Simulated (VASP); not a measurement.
# Li2S (Fm-3m) in VASP: a series of runs

The runs below take Li2S through single point, with PBE0, HSE06.

Everything below comes from runs of VASP 6.6.1. Logs are shortened: lines on timing, memory, paths and dates and some standing lists are left out, and cuts for length are marked.

**1. The cell of the first run**

Symmetry: Fm-3m, No. 225, cubic system. The conventional cell has a = 5.691 Å, b = 5.691 Å, c = 5.691 Å, α = 90.00°, β = 90.00°, γ = 90.00°. S (site symmetry m-3m) has 8 Li at 2.46 Å within 3.3 Å. Within 3.3 Å of Li (site symmetry -43m) lie 4 S at 2.46 Å and 6 Li at 2.85 Å.

**2. Single point, PBE0**

Input file POSCAR:

```
Li2S
1.0
    0.0000000000      2.8452943326      2.8452943326
    2.8452943326      0.0000000000      2.8452943326
    2.8452943326      2.8452943326      0.0000000000
S Li
1 2
Direct
    0.0000000000      0.0000000000      0.0000000000
    0.2500000000      0.2500000000      0.2500000000
    0.7500000000      0.7500000000      0.7500000000
```

Input file INCAR.step1:

```
PREC     = Accurate       # precision mode
ENCUT    = 650            # plane-wave cutoff, eV
EDIFF    = 1E-5           # SCF threshold, eV
ISMEAR   = 0              # smearing method
SIGMA    = 0.01           # smearing width, eV
LREAL    = F              # projectors in reciprocal space
LASPH    = T              # aspherical terms in the spheres
NELM     = 120            # most SCF steps
ALGO     = Normal         # electronic algorithm
ISIF     = 2              # what is computed and relaxed
LWAVE    = T              # write WAVECAR
GGA      = PE             # functional
NBANDS   = 13             # bands
GGA_COMPAT= F
```

Input file INCAR.step2:

```
PREC     = Accurate       # precision mode
ENCUT    = 650            # plane-wave cutoff, eV
EDIFF    = 1E-6           # SCF threshold, eV
ISMEAR   = 0              # smearing method
SIGMA    = 0.01           # smearing width, eV
LREAL    = F              # projectors in reciprocal space
LASPH    = T              # aspherical terms in the spheres
NELM     = 120            # most SCF steps
ALGO     = Normal         # electronic algorithm
ISIF     = 2              # what is computed and relaxed
LWAVE    = F              # write WAVECAR
LCHARG   = T              # write CHGCAR
GGA      = PE             # functional
LHFCALC  = T              # exact exchange
AEXX     = 0.25           # exact-exchange fraction
PRECFOCK = Normal       
LELF     = T              # ELF
LVHAR    = T            
ISTART   = 1            
NBANDS   = 13             # bands
GGA_COMPAT= F
```

Input file KPOINTS:

```
Automatic mesh
0
Gamma
  6 6 6
```

Potentials or basis: VASP PAW PBE potentials, release 64 (S, Li_sv).

Started as:

```console
$ cat potpaw_PBE.64/S/POTCAR potpaw_PBE.64/Li_sv/POTCAR > POTCAR
$ cp INCAR.step1 INCAR
$ mpirun -np 1 vasp_std > vasp.out
$ cp INCAR.step2 INCAR
$ mpirun -np 1 vasp_std > vasp.out
```

OUTCAR:

```text
PREC = Accurate
   ENCUT = 650
   EDIFF = 1E-6
   ISMEAR = 0
   LREAL = F
   LASPH = T
   NELM = 120
   ISIF = 2
   GGA = PE
   LHFCALC = T
   AEXX = 0.25
   PRECFOCK = Normal
   ISTART = 1

 ion  position               nearest neighbor table
   1  0.000  0.000  0.000-   3 2.46   3 2.46   3 2.46   2 2.46   3 2.46   2 2.46   2 2.46   2 2.46

   2  0.250  0.250  0.250-   1 2.46   1 2.46   1 2.46   1 2.46
   3  0.750  0.750  0.750-   1 2.46   1 2.46   1 2.46   1 2.46

  LATTYP: Found a face centered cubic cell.
 ALAT       =     5.6905886652

  Lattice vectors:

 A1 = (   0.0000000000,   2.8452943326,   2.8452943326)
 A2 = (   2.8452943326,   0.0000000000,   2.8452943326)
 A3 = (   2.8452943326,   2.8452943326,   0.0000000000)

Analysis of symmetry for initial positions (statically):
=====================================================================
 Subroutine PRICEL returns:
 Original cell was already a primitive cell.

 Routine SETGRP: Setting up the symmetry group for a
 face centered cubic supercell.

 Subroutine GETGRP returns: Found 48 space group operations
 (whereof 48 operations were pure point group operations)
 out of a pool of 48 trial point group operations.

The static configuration has the point symmetry O_h .

Analysis of symmetry for dynamics (positions and initial velocities):
=====================================================================
 Subroutine PRICEL returns:
 Original cell was already a primitive cell.

 Routine SETGRP: Setting up the symmetry group for a
 face centered cubic supercell.

 Subroutine GETGRP returns: Found 48 space group operations
 (whereof 48 operations were pure point group operations)
 out of a pool of 48 trial point group operations.

The dynamic configuration has the point symmetry O_h .

 Subroutine INISYM returns: Found 48 space group operations
 (whereof 48 operations are pure point group operations),
 and found     1 'primitive' translations

----------------------------------------------------------------------------------------

                                     Primitive cell

  volume of cell :      46.0693

  direct lattice vectors                    reciprocal lattice vectors
     0.000000000  2.845294333  2.845294333    -0.175728744  0.175728744  0.175728744
[... 95 lines left out ...]
   EFERMI_NEDOS =   21; number of points for ismear=-14 and -15
   IALGO  =     38    algorithm
   IMIX   =      1    mixing-type and parameters
     AMIX     =   0.40;   BMIX     =  1.00
     AMIX_MAG =   1.60;   BMIX_MAG =  1.00
  volume/ion in A,a.u.               =      15.36       103.63
  Fermi-wavevector in a.u.,A,eV,Ry     =   1.045518  1.975742 14.872627  1.093107
  Thomas-Fermi vector in A             =   2.180317
   LORBIT       =      0    0 simple, 1 ext, 2 COOP (PROOUT), +10 PAW based schemes
   GGA     = PE    functional components
   LHFCALC =     T    Hartree Fock is set to
   PRECFOCK=normal    Normal, Fast or Accurate (Low or Medium for compatibility)
   ENCUT4O =  -1.0   cutoff for four orbital integrals eV
   NKREDX  =     1    reduce k-point grid by
   NKREDY  =     1    reduce k-point grid by
   NKREDZ  =     1    reduce k-point grid by
   AEXX    =    0.2500 exact exchange contribution
   HFSCREEN=    0.0000 screening length (either q_TF or 0.3 A-1)
   HFSCREENC=   0.0000 screening length for correlation (either q_TF or 0.3 A-1)
   ENCUTFOCK=  -1.0 apply spherical cutoff to Coloumb kernel
   IVDW    =     0    specifies the selected vdW correction
   LEPSILON=     F    determine dielectric tensor
   LRPA    =     F    only Hartree local field effects (RPA)
 non-spin polarized calculation
 Gauss-broadening in eV      SIGMA  =   0.01
  energy-cutoff  :      650.00
  volume of cell :       46.07
 maximum number of plane-waves:      1759
 NGX is ok and might be reduce to    36

 number of electron      11.9999998 magnetization

 Free energy of the ion-electron system (eV)
  ---------------------------------------------------
  ext. energy  EPLUGINS =         0.00000000
  ---------------------------------------------------
  free energy    TOTEN  =       -14.41585776 eV

  energy without entropy =      -14.41585776  energy(sigma->0) =      -14.41585776

 E-fermi :   0.4866     XC(G=0):  -6.7395

 val. band max:        0.3898171763   @ k =   0.0000   0.0000   0.0000
 cond. band min:       5.4205287641   @ k =   0.5000   0.5000   0.0000
 fundamental gap:      5.0307115878
 Fermi energy:         0.4866161188

 k-point     1 :       0.0000    0.0000    0.0000
  band No.  band energies     occupation
      1     -46.8021      2.00000
      2     -46.7579      2.00000
      3     -11.8524      2.00000
      4       0.3898      2.00000
      5       0.3898      2.00000
      6       0.3898      2.00000
      7       6.4352      0.00000
      8       8.5309      0.00000
      9       8.5309      0.00000
     10       8.5309      0.00000
     11      13.6839      0.00000
     12      13.6839      0.00000
     13      14.8899      0.00000
[... 226 lines left out ...]
  band No.  band energies     occupation
      1     -46.7822      2.00000
      2     -46.7745      2.00000
      3     -11.1942      2.00000
      4      -1.8621      2.00000
      5      -1.4411      2.00000
      6      -1.4252      2.00000
      7       6.7812      0.00000
      8      10.3120      0.00000
      9      10.7842      0.00000
     10      12.6096      0.00000
     11      14.1110      0.00000
     12      15.0808      0.00000
     13      15.3097      0.00000

------------------------ aborting loop because EDIFF is reached ----------------------------------------

  FORCE on cell =-STRESS in cart. coord.  units (eV):
  Direction    XX          YY          ZZ          XY          YZ          ZX
  --------------------------------------------------------------------------------------
  -------------------------------------------------------------------------------------
  Total       -0.1808849     -0.1808849     -0.1808849      0.0000000     -0.0000000     -0.0000000
  in kB       -6.2907322     -6.2907322     -6.2907322      0.0000000     -0.0000000     -0.0000000
  external PRESSURE =      -6.2907322 kB  Pullay stress =       0.0000000 kB

 VOLUME and BASIS-vectors are now :
 -----------------------------------------------------------------------------
  energy-cutoff  :      650.00
  volume of cell :       46.07
      direct lattice vectors                 reciprocal lattice vectors
     0.000000000  2.845294333  2.845294333    -0.175728744  0.175728744  0.175728744
     2.845294333  0.000000000  2.845294333     0.175728744 -0.175728744  0.175728744
     2.845294333  2.845294333  0.000000000     0.175728744  0.175728744 -0.175728744

 POSITION                                       TOTAL-FORCE (eV/Angst)
 -----------------------------------------------------------------------------------
      0.00000      0.00000      0.00000        -0.000000      0.000000     -0.000000
      1.42265      1.42265      1.42265         0.000000     -0.000000     -0.000000
      4.26794      4.26794      4.26794        -0.000000      0.000000      0.000000
 -----------------------------------------------------------------------------------
    total drift:                               -0.000000     -0.000000     -0.000000

  FREE ENERGIE OF THE ION-ELECTRON SYSTEM (eV)
  ---------------------------------------------------
  free  energy   TOTEN  =       -14.4158577634 eV

  energy  without entropy=      -14.4158577634  energy(sigma->0) =      -14.41585776
```

OSZICAR.step1:

```text
N       E                     dE             d eps       ncg     rms          rms(c)
DAV:   1     0.533180096671E+02    0.53318E+02   -0.59028E+03   416   0.104E+03
DAV:   2    -0.443553838248E+01   -0.57754E+02   -0.53762E+02   509   0.216E+02
DAV:   3    -0.120570716669E+02   -0.76215E+01   -0.75721E+01   762   0.512E+01
DAV:   4    -0.122903146116E+02   -0.23324E+00   -0.23315E+00   573   0.117E+01
DAV:   5    -0.122980086452E+02   -0.76940E-02   -0.76936E-02   632   0.155E+00    0.388E+00
DAV:   6    -0.119999554039E+02    0.29805E+00   -0.50654E-01   515   0.285E+00    0.291E+00
DAV:   7    -0.119842092773E+02    0.15746E-01   -0.13509E-01   595   0.165E+00    0.180E+00
DAV:   8    -0.119951914824E+02   -0.10982E-01   -0.27058E-02   547   0.920E-01    0.747E-01
DAV:   9    -0.119947059617E+02    0.48552E-03   -0.94230E-04   561   0.179E-01    0.471E-01
DAV:  10    -0.119949166627E+02   -0.21070E-03   -0.15001E-03   471   0.186E-01    0.259E-01
DAV:  11    -0.119948924667E+02    0.24196E-04   -0.89048E-05   588   0.592E-02    0.999E-02
DAV:  12    -0.119948949190E+02   -0.24522E-05   -0.21190E-06   299   0.114E-02
   1 F= -.11994895E+02 E0= -.11994895E+02  d E =-.250789E-53
```

Run time: 29 min. Hardware: 1 thread of Intel Xeon Platinum 8259CL at 2.50GHz (Skylake/Cascade Lake), shared host; peak memory 0.23 GiB.

What came out:

```
Free energy            : -14.4159 eV
Pressure               : -0.6 GPa
Band gap on the k mesh : 5.03 eV (least direct gap 6.05 eV)
```

Caveat: the structure was generated, so it needn't be the stable form of Li2S; the PAW data sets were made with another functional, which shifts forces and pressure a little.

**3. Single point, HSE06**

This run uses another cell than the first one, of 15.21 Å³/atom.

Input file POSCAR:

```
Li2S
1.0
    0.0000000000      2.8363007653      2.8363007653
    2.8363007653      0.0000000000      2.8363007653
    2.8363007653      2.8363007653      0.0000000000
S Li
1 2
Direct
    0.0000000000      0.0000000000      0.0000000000
    0.2500000000      0.2500000000      0.2500000000
    0.7500000000      0.7500000000      0.7500000000
```

Input file INCAR.step1:

```
PREC     = Accurate       # precision mode
ENCUT    = 650            # plane-wave cutoff, eV
EDIFF    = 1E-5           # SCF threshold, eV
ISMEAR   = -1             # smearing method
SIGMA    = 0.02           # smearing width, eV
LREAL    = False          # projectors in reciprocal space
LASPH    = True           # aspherical terms in the spheres
NELM     = 120            # most SCF steps
ALGO     = Normal         # electronic algorithm
ISIF     = 2              # what is computed and relaxed
LWAVE    = True           # write WAVECAR
LCHARG   = False          # write CHGCAR
GGA      = PE             # functional
NBANDS   = 13             # bands
GGA_COMPAT= False
```

Input file INCAR.step2:

```
PREC     = Accurate       # precision mode
ENCUT    = 650            # plane-wave cutoff, eV
EDIFF    = 1E-6           # SCF threshold, eV
ISMEAR   = -1             # smearing method
SIGMA    = 0.02           # smearing width, eV
LREAL    = False          # projectors in reciprocal space
LASPH    = True           # aspherical terms in the spheres
NELM     = 120            # most SCF steps
ALGO     = Normal         # electronic algorithm
ISIF     = 2              # what is computed and relaxed
LWAVE    = False          # write WAVECAR
LCHARG   = False          # write CHGCAR
GGA      = PE             # functional
LHFCALC  = True           # exact exchange
HFSCREEN = 0.2079         # screening, 1/A
PRECFOCK = Normal       
ISTART   = 1            
NBANDS   = 13             # bands
GGA_COMPAT= False
```

KPOINTS is that of step 2.

Potentials or basis: VASP PAW PBE potentials, release 64 (S, Li_sv).

Started as:

```console
$ cat potpaw_PBE.64/S/POTCAR potpaw_PBE.64/Li_sv/POTCAR > POTCAR
$ cp INCAR.step1 INCAR
$ mpirun -np 1 vasp_std > vasp.out
$ cp INCAR.step2 INCAR
$ mpirun -np 1 vasp_std > vasp.out
```

Wall time 52 min (1 thread of Oxide Virtual Turin-like, shared host); peak memory 0.29 GiB.

The run converged. Its results:

```
Free energy            : -13.5177 eV
Pressure               : -0.2 GPa
Band gap on the k mesh : 4.32 eV (least direct gap 5.40 eV)
```

Levels at points of the mesh, in eV from the valence-band top:
```csv
k point,band 2,band 3,band 4,band 5,band 6,band 7,band 8,band 9,band 10,band 11
"(0.00, 0.00, 0.00)",-47.08,-12.22,0.00,0.00,0.00,5.40,7.40,7.40,7.40,12.55
"(0.50, 0.00, 0.00)",-47.10,-11.71,-3.19,-0.56,-0.56,7.33,7.72,7.72,9.70,14.35
"(0.50, 0.50, 0.00)",-47.09,-11.56,-2.43,-1.56,-1.56,4.32,8.28,12.63,12.63,13.78
```

Caveat: the structure was generated, so it needn't be the stable form of Li2S; the PAW data sets were made with another functional, which shifts forces and pressure a little.
